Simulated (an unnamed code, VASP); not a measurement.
# Ni: VASP beside the unnamed code

The input INCAR:

```
SYSTEM = Ni
PREC = Accurate
ENCUT = 520
EDIFF = 1E-7
ISMEAR = 0
SIGMA = 0.15
LREAL = .FALSE.
LASPH = .TRUE.
NELM = 150
ALGO = Normal
ISIF = 2
LWAVE = .FALSE.
LCHARG = .FALSE.
ISPIN = 2
MAGMOM = 0.75
LORBIT = 11
LMAXMIX = 4
GGA = PE
NBANDS = 15
```

Contents of KPOINTS:

```
regular mesh
0
G
  22 22 22
  0 0 0
```

The input POSCAR:

```
Ni
1.0
    0.0000000000      1.7796276675      1.8469991607
    1.6505136309      0.0000000000      1.8469991607
    1.6505136309      1.7796276675      0.0000000000
Ni
1
Direct
    0.0000000000      0.0000000000      0.0000000000
```

Input for the unnamed code:

```yaml
crystal:
  lattice:
    - [0.0, 1.7796276675, 1.8469991607]
    - [1.6505136309, 0.0, 1.8469991607]
    - [1.6505136309, 1.7796276675, 0.0]
  atoms:
    - { symbol: Ni, position: [0.0, 0.0, 0.0], spin: 0.75 }
basis:
  ecutwfc: 520.0
kpoints:
  mp_grid: { grid: [22, 22, 22] }
hamiltonian:
  xc: pbe
scf:
  occupations: { method: gaussian, width: 0.15 }
output:
  forces: true
  stress: true
  eigenvalues: true
  populations: true
magnetization:
  spin_polarized: true
```

Change from the starting cell: strain +e along x and -e along y -0.0367, strain +e along z and -e/2 along x and y +0.0500.

Alike in both runs: task single point; functional PBE; k mesh 22 × 22 × 22; occupations gaussian, width 0.15 eV; collinear spin.

|  | VASP | unnamed code |
| --- | --- | --- |
| version | VASP 6.6.1 | unnamed code |
| potentials or method | VASP PAW PBE potentials, release 64 (Ni) | scalar-relativistic, plane waves, PAW |
| plane-wave cutoff (eV) | 520 | 520 |
| valence electrons in the cell | 10 | 18 |

|  | VASP | unnamed code | unnamed code less VASP |
| --- | --- | --- | --- |
| gap on the k mesh at the Fermi level (eV) | none | none | - |
| pressure (GPa) | 1.3 | 1.4 | +0.06 |
| traceless stress, the component that is largest in VASP (GPa) | -5.95 | -6.19 | -0.239 |
| net moment per atom (μB) | 0.62 | 0.63 | +0.012 |
| size of the moment on the site where the two differ most (μB) | 0.63 | 0.67 | +0.041 |

Site moments also hang on the region over which each program counts them. A gap of «none» marks a metal or a gap that the smearing closes. VASP's potentials hold 10 valence electrons a cell and the unnamed code's 18, so a difference there can come from the potentials and not from the codes.

Run times:

- unnamed code: 30 s of wall time on 1 thread of an Intel Xeon 6975P-C (Granite Rapids), started by `dft run input.yaml --threads 1 --pin off --max-ram 2048MiB --backend cpu --events-out ev --progress --plain --runs-dir out`.

Each time is that of a single run on a host shared with other jobs, which can slow it. A run may also have computed things that aren't shown. The unnamed code was a development build.
